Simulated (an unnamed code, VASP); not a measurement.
# One calculation of Si8HO16, two programs

```
Si O H
1.0
    -0.25789    5.25627    5.86521
     5.14486   -0.07554    5.86521
     4.90106    5.33180    0.00000
Si O H
8 16 1
Direct
  0.07570 0.03963 0.15464
  0.24134 0.59064 0.25032
  0.19027 0.92786 0.55576
  0.34631 0.19355 0.14628
  0.57728 0.53963 0.65351
  0.74235 0.09033 0.75027
  0.68978 0.42925 0.05564
  0.84622 0.69390 0.64620
  0.33782 0.68730 0.64662
  0.23290 0.43444 0.16419
  0.58390 0.44857 0.89900
  0.21487 0.17689 0.03713
  0.33500 0.05891 0.39873
  0.98092 0.01987 0.75069
  0.67205 0.32548 0.58301
  0.58970 0.08745 0.99996
  0.83645 0.18869 0.14765
  0.73387 0.93454 0.66364
  0.08318 0.94798 0.39980
  0.71626 0.67727 0.53500
  0.83394 0.56117 0.89969
  0.47973 0.52187 0.24985
  0.16861 0.82602 0.08416
  0.08927 0.58820 0.49990
  0.34940 0.20750 0.63570
```

Alike in both runs: functional PBE; dispersion D3(BJ); k mesh 2 × 2 × 2; occupations gaussian, width 0.02 eV; collinear spin.

The unnamed code relaxed the structure, and its values are those at the end. VASP's run is a single point on that final structure, the one shown.

```csv
,VASP,unnamed code
version,VASP 6.6.1,unnamed code
potentials or method,"VASP PAW PBE potentials, release 64 (Si, O, H)","scalar-relativistic, plane waves, PAW"
plane-wave cutoff (eV),520,420
valence electrons in the cell,129,129
```

```tsv
	VASP	unnamed code	unnamed code less VASP
gap on the k mesh at the Fermi level (eV)	3.56	3.57	+0.008
rms of the force components (eV/Å)	0.019	0.010	-0.0094
net moment per atom (μB)	0.04	0.04	0.000
size of the moment on the site where the two differ most (μB)	0.38	0.78	+0.401
```

Site moments also hang on the region over which each program counts them.

The k mesh is coarse, so the values compare programs but aren't converged.

Run times:

|  | unnamed code | VASP |
| --- | --- | --- |
| wall time | 120 s | not given |
| run on | 2 threads | 1 core |
| processor | Arm Neoverse V2 | Intel Xeon Platinum 8488C (Sapphire Rapids) |
| launch command | `dft run input.yaml --threads 2 --pin off --max-ram 5120MiB --backend cpu --events-out ev --progress --plain --runs-dir out` | `mpirun -np 1 vasp_std > vasp.out` |

Each time is that of a single run on a shared host, so it is rough. The unnamed code's time covers its whole relaxation, of 9 steps. The unnamed code was a development build. These times show the scale of the cost.
